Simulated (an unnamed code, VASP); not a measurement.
## Ge in VASP and in the unnamed code

```xyz
2
Lattice="-2.5735 2.5735 1.4091 2.5735 -2.5735 1.4091 2.5735 2.5735 -1.4091" Properties=species:S:1:pos:R:3 pbc="T T T"
Ge    2.5735    0.0000    0.7045
Ge    0.0000    0.0000    1.4091
```

Alike in both runs: functional r2SCAN; k mesh 16 × 16 × 16; occupations gaussian, width 0.1 eV; no spin polarisation.

The unnamed code relaxed the structure, and its values are those at the end. VASP's run is a single point on that final structure, the one shown.

|  | VASP | unnamed code |
| --- | --- | --- |
| version | VASP 6.6.1 | unnamed code |
| potentials or method | VASP PAW PBE potentials, release 64 (Ge_d) | scalar-relativistic, plane waves, PAW |
| plane-wave cutoff (eV) | 520 | 500 |
| valence electrons in the cell | 28 | 28 |

|  | VASP | unnamed code | unnamed code less VASP |
| --- | --- | --- | --- |
| gap on the k mesh at the Fermi level (eV) | none | none | - |
| pressure (GPa) | -0.2 | 0.0 | +0.22 |

VASP's potentials were made for PBE, not for r2SCAN. A gap of «none» marks a metal or a gap that the smearing closes. With one functional, cell and mesh, what is left measures potentials, basis and numerics.

Cost of the runs:

|  | VASP | unnamed code |
| --- | --- | --- |
| wall time | not given | 60 s |
| run on | 1 core | 1 thread |
| processor | Intel Xeon 8259CL | Intel Xeon 6975P-C (Granite Rapids) |
| launch command | `mpirun -np 1 vasp_std > vasp.out` | `dft run input.yaml --threads 1 --pin off --max-ram 2560MiB --backend cpu --events-out ev --progress --plain --runs-dir out` |

Each time is that of a single run on a host shared with other jobs, which can slow it. The unnamed code's time covers its whole relaxation, of 5 steps. The unnamed code was a development build.
